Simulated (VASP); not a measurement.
Cr: single point with revPBE

Crystal: Cr.

```
CELL_PARAMETERS angstrom
-1.73968 1.73966 1.20142
1.73966 -1.73968 1.20142
2.85947 2.85947 -1.20145
ATOMIC_POSITIONS crystal
Cr 0.00000 0.00000 0.00000
Cr 0.75000 0.25000 0.50000
```

```json
{
 "Program": "VASP 6.6.1",
 "Task": "single point",
 "Functional": "revPBE",
 "Potentials or basis": "VASP PAW PBE potentials, release 64 (Cr_pv)",
 "Cutoff": "520 eV",
 "k mesh": "24 × 24 × 13",
 "Occupations": "fermi-dirac, width 0.1 eV",
 "Spin": "no spin polarisation",
 "Dipole correction": "no",
 "Further INCAR settings": "ALGO = Normal; EDIFF = 1e-07; NBANDS = 19"
}
```

```
Pressure               : -0.4 GPa
Band gap on the k mesh : zero (bands 12 and 13 overlap by 0.90 eV)
```

Stress tensor (GPa, compression positive):
```
-0.46 -0.05  0.00
-0.05 -0.46  0.00
 0.00  0.00 -0.32
```

Levels at points of the mesh, in eV from the Fermi level:
```
           k point  band 8  band 9  band 10  band 11  band 12  band 13  band 14  band 15  band 16  band 17
(0.00, 0.00, 0.00)   -4.01   -1.67    -1.48    -0.72     0.43     0.73     0.73     1.35     1.51     1.54
(0.50, 0.00, 0.00)   -3.73   -3.02    -1.22    -0.57    -0.01     1.30     1.65     1.93     2.35     3.95
(0.50, 0.50, 0.00)   -3.38   -2.01    -2.01    -1.92    -1.92     1.68     1.68     2.18     2.18     3.91
```

Run time: 12 min on 1 thread of Intel Xeon 8259CL (shared host), peak memory 0.76 GiB.

Caveat: the PAW data sets were made with another functional, which shifts forces and pressure a little; the run has no spin polarisation. Spin polarisation is off, so any magnetic state and its effect on volume and gap are missing.
